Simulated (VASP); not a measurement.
A run of VASP 6.6.1:

Contents of POSCAR:

```
Tl
1.0
    3.5390101918      0.0000000000      0.0000000000
   -1.7695050959      3.0648727304      0.0000000000
    0.0000000000      0.0000000000      5.5624920705
Tl
2
Direct
    0.3333333333      0.6666666667      0.2500000000
    0.6666666667      0.3333333333      0.7500000000
```

INCAR.step1

```
PREC     = Accurate       # precision mode
ENCUT    = 520            # plane-wave cutoff, eV
ISMEAR   = -1             # smearing method
SIGMA    = 0.1            # smearing width, eV
LREAL    = False          # projectors in reciprocal space
LASPH    = True           # aspherical terms in the spheres
NELM     = 80             # most SCF steps
NBANDS   = 20             # bands
GGA      = PE             # functional
ALGO     = Normal         # electronic algorithm
EDIFF    = 1E-4           # SCF threshold, eV
LWAVE    = True           # write WAVECAR
LCHARG   = False          # write CHGCAR
```

File INCAR.step2:

```
PREC     = Accurate       # precision mode
ENCUT    = 520            # plane-wave cutoff, eV
EDIFF    = 1E-6           # SCF threshold, eV
ISMEAR   = -1             # smearing method
SIGMA    = 0.1            # smearing width, eV
LREAL    = False          # projectors in reciprocal space
LASPH    = True           # aspherical terms in the spheres
NELM     = 80             # most SCF steps
ALGO     = Normal         # electronic algorithm
ISIF     = 2              # what is computed and relaxed
LWAVE    = False          # write WAVECAR
LCHARG   = False          # write CHGCAR
METAGGA  = R2SCAN         # meta-GGA
LMIXTAU  = True         
NBANDS   = 20             # bands
ISTART   = 1
```

File KPOINTS:

```
Automatic mesh
0
Gamma
  8 8 5
```

Potentials or basis: VASP PAW PBE potentials, release 64 (Tl_d).

Command:

```bash
$ cat potpaw_PBE.64/Tl_d/POTCAR > POTCAR
$ cp INCAR.step1 INCAR
$ mpirun -np 1 vasp_std > vasp.out
$ cp INCAR.step2 INCAR
$ mpirun -np 1 vasp_std > vasp.out
```

Hardware: 1 thread of Intel(R) Xeon(R) Processor (Emerald Rapids), with other jobs on the host.

**Question.** How long does it take, and how much memory?

**Answer.** Run time: 2.8 min on 1 thread of Intel(R) Xeon(R) Processor (Emerald Rapids), on a shared host, peak memory 0.19 GiB. Counts: k points 30.
